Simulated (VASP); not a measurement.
Write the native input for VASP 6.6.1 that does the following.

```yaml
Task: single point
Functional: PBE
Potentials_or_basis: VASP PAW PBE potentials, release 64 (W_sv, O)
Cutoff: 520 eV
k_mesh: 6 × 6 × 6
Occupations: gaussian, width 0.1 eV
Spin: no spin polarisation
Dipole_correction: no
Further_INCAR_settings: ALGO = Normal; EDIFF = 1e-06; NBANDS = 24
```

The structure of W2O lies in POSCAR:

```
W2O
1.0
    4.3697924818      0.0000000000      0.0000000000
   -2.1848962409      3.7843512985      0.0000000000
    0.0000000000      0.0000000000      2.6896531817
W O
2 1
Direct
    0.3333333333      0.6666666667      0.5000000000
    0.6666666667      0.3333333333      0.5000000000
    0.0000000000      0.0000000000      0.0000000000
```

These files were run (other wordings do the same):

INCAR

```
ALGO     = Normal         # electronic algorithm
EDIFF    = 1E-6           # SCF threshold, eV
ENCUT    = 520            # plane-wave cutoff, eV
GGA      = PE             # functional
ISIF     = 2              # what is computed and relaxed
ISMEAR   = 0              # smearing method
LASPH    = T              # aspherical terms in the spheres
LCHARG   = F              # write CHGCAR
LREAL    = F              # projectors in reciprocal space
LWAVE    = F              # write WAVECAR
NBANDS   = 24             # bands
NELM     = 60             # most SCF steps
PREC     = Accurate       # precision mode
SIGMA    = 0.1            # smearing width, eV
```

KPOINTS

```
k-points
0
Gamma
  6 6 6
```

Potentials or basis: VASP PAW PBE potentials, release 64 (W_sv, O).

Run with:

```sh
$ cat potpaw_PBE.64/W_sv/POTCAR potpaw_PBE.64/O/POTCAR > POTCAR
$ mpirun -np 1 vasp_std > vasp.out
```

It gave:

```json
{
  "Pressure": "0.6 GPa",
  "Band gap on the k mesh": "zero (bands 17 and 18 overlap by 1.12 eV)"
}
```

Caveat: the k points lie up to 0.39 Å⁻¹ apart, too coarse for converged energies and pressures of a metal; spin-orbit coupling is left out, which moves the levels of the heavy elements.

Wall time 14 s on 1 thread of Intel(R) Xeon(R) 6975P-C (Granite Rapids) (shared host), peak memory 0.16 GiB.
